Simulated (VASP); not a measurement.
Input of a VASP 6.6.1 run:

Contents of INCAR:

```
SYSTEM = Ta4Si3Ni10B3
PREC = Accurate
ENCUT = 520
EDIFF = 1E-6
ISMEAR = -1
SIGMA = 0.2654
LREAL = .False.
LASPH = .True.
NELM = 120
ALGO = Normal
ISIF = 2
LWAVE = .False.
LCHARG = .True.
GGA = PE
LELF = .True.
LVHAR = .True.
ISYM = 0
NBANDS = 98
GGA_COMPAT = .False.
```

KPOINTS

```
Automatic mesh
0
Gamma
  1 1 1
  0.25 0.25 0.25
```

The input POSCAR:

```
Ta4Si3Ni10B3
1.0
    6.0946900000      0.0719860000      0.0170140000
    0.0719860000      6.1851890000     -0.1047880000
    0.0170140000     -0.1047880000      6.4497760000
Ni Ta Si B
10 4 3 3
Direct
    0.5622646444      1.0458652083      0.3085483516
    0.3014042994      0.3085653023      0.0933847700
    1.1122961511      0.6904891684      0.9550498145
    0.5770459027      0.0887815840      0.6888489438
    0.8066488224     -0.0782070505     -0.0317208665
    0.0288097544      0.8863495526      0.3217773187
    0.3672428325      0.9259438157     -0.0188204162
    0.6675301453      0.5917744043      0.2255922529
    0.2397386830      0.9090195745      0.5774869436
    0.4834379502      0.3814624980      0.4300340785
    0.4399274553      0.5853404354      0.8027048889
    0.7817106507      0.7164382542      0.6430815747
    0.8806266502      0.2541662916      0.4979514941
    0.8706480738      0.3363119551      0.8977981950
    0.3774893454      0.7435443580      0.3355282296
    0.0226947704      0.5355819127      0.2215240388
    0.2115636444      0.2025805548      0.7568007738
    0.1064054145      0.5127422564      0.6542682806
    0.2337404538      0.1696856269      0.4021043766
    1.0434262160      0.0431845302      0.0460793316
```

Potentials or basis: VASP PAW PBE potentials, release 64 (Ni, Ta_pv, Si, B).

Command:

```bash
$ cat potpaw_PBE.64/Ni/POTCAR potpaw_PBE.64/Ta_pv/POTCAR potpaw_PBE.64/Si/POTCAR potpaw_PBE.64/B/POTCAR > POTCAR
$ mpirun -np 1 vasp_std > vasp.out
```

Q: Predict the pressure.

A: 14.5 GPa.

Q: What does it give for the band gap on the k mesh?

A: Zero (an odd number of electrons rules out a gap without spin polarisation).

Q: Predict the largest force.

A: 4.839 eV/Å.

Forces on the atoms (eV/Å):
```
Ni   0.590 -1.080 -0.875
Ni  -0.288  0.095  0.454
Ni  -2.459 -0.296 -1.380
Ni  -0.399  0.272  0.997
Ni  -4.655 -1.124  0.304
Ni  -2.471  0.428 -3.453
Ni   1.755  2.220  0.643
Ni   1.368  0.396 -2.067
Ni  -0.037 -0.628  4.798
Ni  -1.488  0.840  1.623
Ta   1.055 -1.983  0.460
Ta   2.580  1.107 -3.224
Ta  -0.520 -0.242 -2.640
Ta  -3.066  0.463  3.130
Si   0.412 -1.745 -1.711
Si   0.118 -1.184  2.649
Si   2.097  0.497  0.176
B    0.297  0.725  0.313
B    1.204 -0.417 -0.954
B    3.907  1.655  0.755
```

Caveat: the k points lie up to 1.03 Å⁻¹ apart, too coarse for converged energies and pressures of a metal; the atoms stand as in a frame of molecular dynamics; so wide a smearing shifts energies and pressures; spin-orbit coupling is left out, which moves the levels of the heavy elements. Spin polarisation is off, so any magnetic state and its effect on volume and gap are missing.

Time and hardware: the PBE single point behind this (20 atoms in its input) took 2.8 min of wall time on one MPI rank of Intel Xeon 8481C. The host was shared with other jobs.
